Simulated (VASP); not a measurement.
Set up this calculation in VASP 6.6.1, as the native input.

```yaml
Task: single point
Functional: PBE
Potentials_or_basis: VASP PAW PBE potentials, release 64 (Sr_sv, Ta_pv, O)
Cutoff: 600 eV
k_mesh: 4 × 4 × 2
Occupations: gaussian, width 0.2 eV
Spin: no spin polarisation
Dipole_correction: no
Further_INCAR_settings: ALGO = Normal; EDIFF = 1e-06; NBANDS = 43
```

The structure of SrTaO2 lies in POSCAR:

```
SrTaO2
1.0
    4.8799496359      0.0000000000      0.0000000000
   -2.4399748180      4.2261603539      0.0000000000
    0.0000000000      0.0000000000      7.0809517219
Sr Ta O
2 2 4
Direct
    0.6666666667      0.3333333333      0.0000000000
    0.6666666667      0.3333333333      0.5000000000
    0.0000000000      0.0000000000      0.5000000000
    0.0000000000      0.0000000000      0.0000000000
    0.3333333333      0.6666666667      0.8479056020
    0.3333333333      0.6666666667      0.1520943980
    0.3333333333      0.6666666667      0.6519562778
    0.3333333333      0.6666666667      0.3480437222
```

The cell was generated, and may not be a known phase.

These files were run (other wordings do the same):

INCAR

```
SYSTEM = SrTaO2
ALGO = Normal ; EDIFF = 1E-6
ENCUT = 600 ; GGA = PE
GGA_COMPAT = .False. ; ISIF = 2
ISMEAR = 0 ; LASPH = .True.
LCHARG = .False. ; LREAL = .False.
LWAVE = .False. ; NBANDS = 43
NELM = 120 ; PREC = Accurate
SIGMA = 0.2
```

KPOINTS

```
k-points
0
Gamma
  4 4 2
  0 0 0
```

Potentials or basis: VASP PAW PBE potentials, release 64 (Sr_sv, Ta_pv, O).

Command:

```sh
$ cat potpaw_PBE.64/Sr_sv/POTCAR potpaw_PBE.64/Ta_pv/POTCAR potpaw_PBE.64/O/POTCAR > POTCAR
$ mpirun -np 1 vasp_std > vasp.out
```

It gave:

The pressure is 0.8 GPa and the largest force is 0.307 eV/Å. The band gap on the k mesh is zero (bands 33 and 34 overlap by 0.44 eV).

Caveat: the k points lie up to 0.44 Å⁻¹ apart; spin-orbit coupling is left out, which moves the levels of the heavy elements.

Wall time 68 s on 1 thread of Intel(R) Xeon(R) Processor (Emerald Rapids), on a shared host, peak memory 0.32 GiB.
